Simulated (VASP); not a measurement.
# MnHg (P4/mmm) in VASP: single point with PBE

Aim: the single point of MnHg with PBE.

All numbers are computed with VASP 6.6.1; they aren't measurements. Logs are shortened: lines on timing, memory, paths and dates and some standing lists are left out, and cuts for length are marked.

**1. The cell of the first run**

It takes space group P4/mmm (No. 123, tetragonal). Conventional cell: a = 3.288 Å, b = 3.288 Å, c = 3.313 Å, α = 90.00°, β = 90.00°, γ = 90.00°. Mn (site symmetry 4/mmm) has 8 Hg at 2.85 Å and 6 Mn at 3.29 to 3.31 Å within 3.8 Å. Within 3.8 Å of Hg (site symmetry 4/mmm) lie 8 Mn at 2.85 Å and 6 Hg at 3.29 to 3.31 Å.

**2. Single point, PBE, collinear spin, antiferromagnetic start**

INCAR reads:

```
SYSTEM = MnHg
PREC = Accurate
ENCUT = 520
EDIFF = 1E-6
ISMEAR = -1
SIGMA = 0.05
LREAL = .False.
LASPH = .True.
NELM = 150
ALGO = Normal
ISIF = 2
LWAVE = .False.
LCHARG = .True.
ISPIN = 2
MAGMOM = 4 -4 0 0
LORBIT = 11
LMAXMIX = 4
GGA = PE
LELF = .True.
LVHAR = .True.
NBANDS = 37
```

KPOINTS reads:

```
regular mesh
0
Gamma
  8 11 8
  0 0 0
```

POSCAR reads:

```
MnHg
1.0
    3.2880000000      3.2880000000      0.0000000000
    0.0000000000      0.0000000000      3.3130000000
    3.2880000000     -3.2880000000      0.0000000000
Mn Hg
2 2
Direct
    0.5000000000      0.5000000000      0.0000000000
    0.0000000000      0.5000000000      0.5000000000
    0.0000000000      0.0000000000      0.0000000000
    0.5000000000      0.0000000000      0.5000000000
```

Potentials or basis: VASP PAW PBE potentials, release 64 (Mn_pv, Hg).

Launch:

```bash
cat potpaw_PBE.64/Mn_pv/POTCAR potpaw_PBE.64/Hg/POTCAR > POTCAR
mpirun -np 1 vasp_std > vasp.out
```

OUTCAR:

```text
SYSTEM = MnHg
   PREC = Accurate
   ENCUT = 520
   EDIFF = 1E-6
   ISMEAR = -1
   LREAL = .False.
   LASPH = .True.
   NELM = 150
   ISIF = 2
   ISPIN = 2
   LORBIT = 11
   GGA = PE

 ion  position               nearest neighbor table
   1  0.500  0.500  0.000-   3 2.85   4 2.85   4 2.85   3 2.85   4 2.85   4 2.85   3 2.85   3 2.85

   2  0.000  0.500  0.500-   3 2.85   4 2.85   3 2.85   3 2.85   4 2.85   3 2.85   4 2.85   4 2.85

   3  0.000  0.000  0.000-   1 2.85   2 2.85   2 2.85   1 2.85   2 2.85   2 2.85   1 2.85   1 2.85
                             4 3.29   4 3.29   4 3.29   4 3.29
   4  0.500  0.000  0.500-   1 2.85   2 2.85   1 2.85   1 2.85   2 2.85   1 2.85   2 2.85   2 2.85
                             3 3.29   3 3.29   3 3.29   3 3.29

  LATTYP: Found a simple tetragonal cell.
 ALAT       =     4.6499341931
 C/A-ratio  =     0.7124832014

  Lattice vectors:

 A1 = (  -3.2880000000,  -3.2880000000,   0.0000000000)
 A2 = (   3.2880000000,  -3.2880000000,   0.0000000000)
 A3 = (   0.0000000000,   0.0000000000,   3.3130000000)

Analysis of symmetry for initial positions (statically):
=====================================================================
 Subroutine PRICEL returns following result:

  LATTYP: Found a simple tetragonal cell.
 ALAT       =     3.2880000000
 C/A-ratio  =     1.0076034063
[... 12 lines left out ...]
 Subroutine GETGRP returns: Found 16 space group operations
 (whereof 16 operations were pure point group operations)
 out of a pool of 16 trial point group operations.

The static configuration has the point symmetry D_4h.

Analysis of symmetry for dynamics (positions and initial velocities):
=====================================================================
 Subroutine PRICEL returns following result:

  LATTYP: Found a simple tetragonal cell.
 ALAT       =     3.2880000000
 C/A-ratio  =     1.0076034063
[... 12 lines left out ...]
 Subroutine GETGRP returns: Found 16 space group operations
 (whereof 16 operations were pure point group operations)
 out of a pool of 16 trial point group operations.

The dynamic configuration has the point symmetry D_4h.

Analysis of structural, dynamic, and magnetic symmetry:
=====================================================================
 Subroutine PRICEL returns following result:

  LATTYP: Found a simple tetragonal cell.
 ALAT       =     3.2880000000
 C/A-ratio  =     1.0076034063
[... 12 lines left out ...]
 Subroutine GETGRP returns: Found 16 space group operations
 (whereof 16 operations were pure point group operations)
 out of a pool of 16 trial point group operations.

The overall configuration has the point symmetry D_4h.

 Subroutine INISYM returns: Found 16 space group operations
 (whereof 16 operations are pure point group operations),
 and found     2 'primitive' translations

----------------------------------------------------------------------------------------

                                     Primitive cell

  volume of cell :      35.8167

  direct lattice vectors                    reciprocal lattice vectors
     0.000000000 -3.288000000  0.000000000     0.000000000 -0.304136253  0.000000000
     3.288000000  0.000000000  0.000000000     0.304136253  0.000000000  0.000000000
     0.000000000  0.000000000  3.313000000     0.000000000  0.000000000  0.301841232

  length of vectors
     3.288000000  3.288000000  3.313000000     0.304136253  0.304136253  0.301841232

  position of ions in fractional coordinates (direct lattice)
     0.500000000  0.500000000  0.500000000
     0.000000000  0.000000000  0.000000000

  ion indices of the primitive-cell ions
   primitive index   ion index
                 1           1
                 2           3

----------------------------------------------------------------------------------------

 KPOINTS: regular mesh

Automatic generation of k-mesh.
 Grid dimensions read from file:
 generate k-points for:    8   11    8

 Generating k-lattice:

  Cartesian coordinates                     Fractional coordinates (reciprocal lattice)
     0.019008516  0.019008516  0.000000000     0.125000000  0.000000000  0.000000000
     0.000000000  0.000000000  0.027440112     0.000000000  0.090909091  0.000000000
     0.019008516 -0.019008516  0.000000000     0.000000000  0.000000000  0.125000000

  Length of vectors
     0.026882101  0.027440112  0.026882101

  Shift w.r.t. Gamma in fractional coordinates (k-lattice)
     0.000000000  0.000000000  0.000000000

 Subroutine IBZKPT returns following result:
 ===========================================

 Found     90 irreducible k-points:

 Following reciprocal coordinates:
            Coordinates               Weight
  0.000000  0.000000  0.000000      1.000000
  0.125000  0.000000  0.000000      4.000000
  0.250000  0.000000  0.000000      4.000000
  0.375000  0.000000  0.000000      4.000000
  0.500000  0.000000  0.000000      2.000000
  0.000000  0.090909  0.000000      2.000000
[... 16 lines left out ...]
  0.250000  0.363636  0.000000      8.000000
  0.375000  0.363636  0.000000      8.000000
 [... further k-points ...]
   k-points           NKPTS =     90   k-points in BZ     NKDIM =     90   number of bands    NBANDS=     37
   number of dos      NEDOS =    301   number of ions     NIONS =      4
   total plane-waves  NPLWV =  36288
   dimension x,y,z NGX =    36 NGY =   28 NGZ =   36
   dimension x,y,z NGXF=    72 NGYF=   56 NGZF=   72
   ions per type =               2   2
   NGX,Y,Z   is equivalent  to a cutoff of  12.87, 14.05, 12.87 a.u.
   NGXF,Y,Z  is equivalent  to a cutoff of  25.74, 28.10, 25.74 a.u.
 SYSTEM =  MnHg
   PREC   = accura    normal or accurate (medium, high low for compatibility)
   ISTART =      0    job   : 0-new  1-cont  2-samecut
   ICHARG =      2    charge: 1-file 2-atom 10-const
   ISPIN  =      2    spin polarized calculation?
   LNONCOLLINEAR =      F non collinear calculations
   LSORBIT =      F    spin-orbit coupling
   LASPH  =      T    aspherical Exc in radial PAW
   ENCUT  =  520.0 eV  38.22 Ry    6.18 a.u.   8.65  6.16  8.65*2*pi/ulx,y,z
   NELM   =    150;   NELMIN=  2; NELMDL= -5     # of ELM steps
   EDIFF  = 0.1E-05   stopping-criterion for ELM
   LREAL  =      F    real-space projection
   EDIFFG = 0.1E-04   stopping-criterion for IOM
   NSW    =      0    number of steps for IOM
   IBRION =     -1    ionic relax: 0-MD 1-quasi-New 2-CG
   NFREE  =      0    steps in history (QN), initial steepest desc. (CG)
   ISIF   =      2    stress and relaxation
   ISYM   =      2    0-nonsym 1-usesym 2-fastsym
   POTIM  = 0.5000    time-step for ionic-motion
   TEBEG  =    0.0;   TEEND  =   0.0 temperature during run
   PSTRESS=    0.0 pullay stress
   NELECT =      50.0000    total number of electrons
   NUPDOWN=      -1.0000    fix difference up-down
   EMIN   =  10.00;   EMAX   =-10.00  energy-range for DOS
   EFERMI =   0.00;   METHOD = LEGACY
   ISMEAR =    -1;   SIGMA  =   0.05  broadening in eV -4-tet -1-fermi 0-gaus
   EFERMI_NEDOS =   21; number of points for ismear=-14 and -15
   IALGO  =     38    algorithm
   IMIX   =      4    mixing-type and parameters
     AMIX     =   0.40;   BMIX     =  1.00
     AMIX_MAG =   1.60;   BMIX_MAG =  1.00
  volume/ion in A,a.u.               =      17.91       120.85
  Fermi-wavevector in a.u.,A,eV,Ry     =   1.452200  2.744260 28.693127  2.108885
  Thomas-Fermi vector in A             =   2.569610
   LORBIT       =     11    0 simple, 1 ext, 2 COOP (PROOUT), +10 PAW based schemes
   GGA     = PE    functional components
   LHFCALC =     F    Hartree Fock is set to
   AEXX    =    0.0000 exact exchange contribution
   IVDW    =     0    specifies the selected vdW correction
   LEPSILON=     F    determine dielectric tensor
   LRPA    =     F    only Hartree local field effects (RPA)
 spin polarized calculation
  energy-cutoff  :      520.00
  volume of cell :       71.63
 maximum number of plane-waves:      1956
 NGX is ok and might be reduce to    36

 number of electron      49.9999967 magnetization      -0.0000000

 number of electron      49.9999967 magnetization       0.0000000

 Free energy of the ion-electron system (eV)
  ---------------------------------------------------
  ext. energy  EPLUGINS =         0.00000000
  ---------------------------------------------------
  free energy    TOTEN  =       -16.85357797 eV

  energy without entropy =      -16.82607433  energy(sigma->0) =      -16.83982615

 E-fermi :   5.5860     XC(G=0): -11.7718

 val. band max:        5.5818570553   @ k =   0.5000   0.3636   0.0000
 cond. band min:       5.5872304281   @ k =   0.3750   0.3636   0.3750
 fundamental gap:      0.0053733728
 Fermi energy:         5.5860074925

 spin component 1

 k-point     1 :       0.0000    0.0000    0.0000
  band No.  band energies     occupation
      1     -44.4935      1.00000
      2     -44.4935      1.00000
      3     -44.3793      1.00000
      4     -40.4654      1.00000
      5     -40.4654      1.00000
      6     -40.3852      1.00000
[... 949 lines left out ...]
     36      13.9341      0.00000
     37      15.0175      0.00000

 [... further k-points ...]

 spin component 2

 k-point     1 :       0.0000    0.0000    0.0000
  band No.  band energies     occupation
      1     -44.4935      1.00000
      2     -44.4935      1.00000
      3     -44.3793      1.00000
      4     -40.4654      1.00000
      5     -40.4654      1.00000
      6     -40.3852      1.00000
[... 949 lines left out ...]
     36      13.9341      0.00000
     37      15.0175      0.00000

 [... further k-points ...]

------------------------ aborting loop because EDIFF is reached ----------------------------------------

  FORCE on cell =-STRESS in cart. coord.  units (eV):
  Direction    XX          YY          ZZ          XY          YZ          ZX
  --------------------------------------------------------------------------------------
  -------------------------------------------------------------------------------------
  Total        1.5100206      1.5100206      1.0235752      0.0000000      0.0000000      0.0000000
  in kB       33.7736806     33.7736806     22.8936636      0.0000000      0.0000000      0.0000000
  external PRESSURE =      30.1470083 kB  Pullay stress =       0.0000000 kB

 VOLUME and BASIS-vectors are now :
 -----------------------------------------------------------------------------
  energy-cutoff  :      520.00
  volume of cell :       71.63
      direct lattice vectors                 reciprocal lattice vectors
     3.288000000  3.288000000  0.000000000     0.152068127  0.152068127  0.000000000
     0.000000000  0.000000000  3.313000000     0.000000000  0.000000000  0.301841232
     3.288000000 -3.288000000  0.000000000     0.152068127 -0.152068127  0.000000000

 POSITION                                       TOTAL-FORCE (eV/Angst)
 -----------------------------------------------------------------------------------
      1.64400      1.64400      1.65650         0.000000     -0.000000     -0.000000
      1.64400     -1.64400      1.65650        -0.000000     -0.000000      0.000000
      0.00000      0.00000      0.00000        -0.000000      0.000000     -0.000000
      3.28800      0.00000      0.00000        -0.000000     -0.000000     -0.000000
 -----------------------------------------------------------------------------------
    total drift:                                0.000000     -0.000000      0.000000

  FREE ENERGIE OF THE ION-ELECTRON SYSTEM (eV)
  ---------------------------------------------------
  free  energy   TOTEN  =       -16.8535779654 eV

  energy  without entropy=      -16.8260743309  energy(sigma->0) =      -16.83982615

 total charge

# of ion       s       p       d       tot
------------------------------------------
    1        0.252   6.179   4.986  11.417
    2        0.252   6.179   4.986  11.417
    3        0.837   0.518   9.254  10.608
    4        0.837   0.518   9.254  10.608
--------------------------------------------------
tot          2.177  13.394  28.480  44.050

 magnetization (x)

# of ion       s       p       d       tot
------------------------------------------
    1        0.029   0.022   3.754   3.805
    2       -0.029  -0.022  -3.754  -3.805
    3        0.000   0.000   0.000   0.000
    4        0.000   0.000   0.000   0.000
--------------------------------------------------
tot          0.000   0.000   0.000   0.000
```

Wall time 7.9 min (1 thread of AMD EPYC (Zen 4), shared host); peak memory 0.42 GiB.

What came out:

```yaml
Free_energy: -16.8536 eV
Pressure: 3.0 GPa
Band_gap_on_the_k_mesh: zero (filled and empty bands overlap)
Net_moment: 0.00 μB per cell
Site_moments: Mn +3.81, -3.81; Hg +0.00 μB
Valence_electrons_inside_the_program's_atomic_spheres: Mn 11.42; Hg 10.61
```

Levels at points of the mesh, in eV from the Fermi level:
Spin up:
| k point | band 23 | band 24 | band 25 | band 26 | band 27 | band 28 |
| --- | --- | --- | --- | --- | --- | --- |
| (0.00, 0.00, 0.00) | -1.46 | -1.46 | -0.75 | 0.47 | 1.25 | 1.51 |
| (0.50, 0.00, 0.00) | -1.93 | -0.35 | -0.23 | 0.61 | 0.93 | 1.49 |
| (0.50, 0.00, 0.50) | -2.42 | -2.42 | -2.01 | 0.56 | 0.84 | 0.97 |
Spin down:
```
           k point  band 21  band 22  band 23  band 24  band 25  band 26  band 27  band 28  band 29  band 30
(0.00, 0.00, 0.00)    -1.92    -1.92    -1.46    -1.46    -0.75     0.47     1.25     1.51     1.51     2.80
(0.50, 0.00, 0.00)    -2.67    -2.38    -1.93    -0.35    -0.23     0.61     0.93     1.49     2.07     2.43
(0.50, 0.00, 0.50)    -2.84    -2.74    -2.42    -2.42    -2.01     0.56     0.84     0.97     0.97     1.66
```

Caveat: the cell stands under pressure; the antiferromagnetic order is the one typed at the start, and another may lie lower; spin-orbit coupling is left out, which moves the levels of the heavy elements.
